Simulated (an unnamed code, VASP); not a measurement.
## Ge2Sb2Te5 in VASP and in the unnamed code

```
Te Sb Ge
1.0
     4.29406    0.00000    0.00000
    -2.14703    3.71877    0.00000
     0.00000    0.00000   17.10135
Te Sb Ge
5 2 2
Cartesian
  2.1470 1.2396 7.1807
  0.0000 2.4792 9.9206
  0.0000 2.4792 3.4466
  2.1470 1.2396 13.6547
  0.0000 0.0000 0.0000
  0.0000 0.0000 5.4736
  0.0000 0.0000 11.6278
  2.1470 1.2396 1.7596
  0.0000 2.4792 15.3417
```

Alike in both runs: task relaxation of cell and atoms; functional revPBE; dispersion D4; k mesh 7 × 7 × 2; occupations fermi-dirac, width 0.05 eV; no spin polarisation.

|  | VASP | unnamed code |
| --- | --- | --- |
| version | VASP 6.6.1 | unnamed code |
| potentials or method | VASP PAW PBE potentials, release 64 (Te, Sb, Ge_d) | unnamed-code PAW |
| plane-wave cutoff (eV) | 600 | 420 |
| valence electrons in the cell | 68 | 138 |

The unnamed code gave:

| Property | Result |
| --- | --- |
| gap on the k mesh at the Fermi level, each at its own relaxed structure (eV) | none |
| relaxed volume (Å³/atom) | 28.63 |
| relaxed length of the cell vector where the two differ most in proportion (Å) | 16.784 |

Question: Estimate VASP's values.

Answer: gap on the k mesh at the Fermi level, each at its own relaxed structure (eV): none; relaxed volume (Å³/atom): 28.59; relaxed length of the cell vector where the two differ most in proportion (Å): 16.768.

VASP's potentials were made for PBE, not for revPBE. A gap of «none» marks a metal or a gap that the smearing closes. VASP's potentials hold 68 valence electrons a cell and the unnamed code's 138, so a difference there can come from the potentials and not from the codes.

Neither program's run includes spin-orbit coupling. Noted on the unnamed code's run: the plane-wave basis is chosen anew once the cell has moved, so the energies of steps on either side of that aren't comparable.

Run times:

- unnamed code: 41 s of wall time on 4 threads of an Intel Xeon Platinum 8259CL (Skylake/Cascade Lake), started by `dft run input.yaml --threads 4 --pin off --max-ram 11264MiB --backend cpu --events-out ev --progress --plain --runs-dir out`.

Each time is that of a single run on a shared host, so it is rough. The unnamed code's time covers its whole relaxation, of 7 steps. The unnamed code was a development build.
